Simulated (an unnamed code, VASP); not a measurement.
C in VASP and in the unnamed code

The input INCAR:

```
ALGO = Normal ; EDIFF = 1E-6
ENCUT = 520 ; GGA = CA
ISIF = 2 ; ISMEAR = 0
LASPH = True ; LCHARG = False
LREAL = False ; LWAVE = False
NBANDS = 11 ; NELM = 80
PREC = Accurate ; SIGMA = 0.05
```

File KPOINTS:

```
k-points
0
Gamma
  12 12 12
```

File POSCAR:

```
C
1.0
    0.0000000000      2.0262211973      1.6421661991
    1.6289229233      0.0000000000      1.6421661991
    1.6289229233      2.0262211973      0.0000000000
C
2
Direct
    0.5000000000      0.5000000000      0.5000000000
    0.7500000000      0.7500000000      0.7500000000
```

Input for the unnamed code:

```yaml
crystal:
  lattice:
    - [0.0, 2.0262211973, 1.6421661991]
    - [1.6289229233, 0.0, 1.6421661991]
    - [1.6289229233, 2.0262211973, 0.0]
  atoms:
    - { symbol: C, position: [0.5, 0.5, 0.5] }
    - { symbol: C, position: [0.75, 0.75, 0.75] }
basis:
  ecutwfc: 520.0
kpoints:
  mp_grid: { grid: [12, 12, 12] }
hamiltonian:
  xc: lda
  pseudopotentials: { kind: paw, paw: { folder: soft_1 } }
scf:
  occupations: { method: gaussian, width: 0.05 }
output:
  forces: true
  stress: true
  eigenvalues: true
```

Change from the starting cell: strain +e along x and -e along y -0.1125, strain +e along z and -e/2 along x and y -0.0700.

Alike in both runs: task single point; functional LDA; k mesh 12 × 12 × 12; occupations gaussian, width 0.05 eV; no spin polarisation.

```csv
,VASP,unnamed code
version,VASP 6.6.1,unnamed code
potentials or method,"VASP PAW LDA potentials, release 64 (C), cutoff 520 eV","scalar-relativistic, plane waves, PAW"
valence electrons in the cell,8,8
```

```csv
,VASP,unnamed code,unnamed code less VASP
gap on the k mesh at the Fermi level (eV),1.34,1.35,+0.013
least direct gap on the mesh (eV),3.68,3.68,0.000
pressure (GPa),10.6,9.0,-1.66
"traceless stress, the component that is largest in VASP (GPa)",-165.79,-166.00,-0.208
```

LDA's correlation is that of Perdew and Zunger in VASP and of Perdew and Wang (1992) in the unnamed code.

Cost of the runs:

- unnamed code: 1.9 s of wall time on 1 thread of an Arm Neoverse V2, started by `dft run input.yaml --threads 1 --pin off --max-ram 2048MiB --backend cpu --events-out ev --progress --plain --runs-dir out`.

Each run was timed once on a shared host, so it is rough. A run may also have computed things that aren't shown. The unnamed code was a development build.
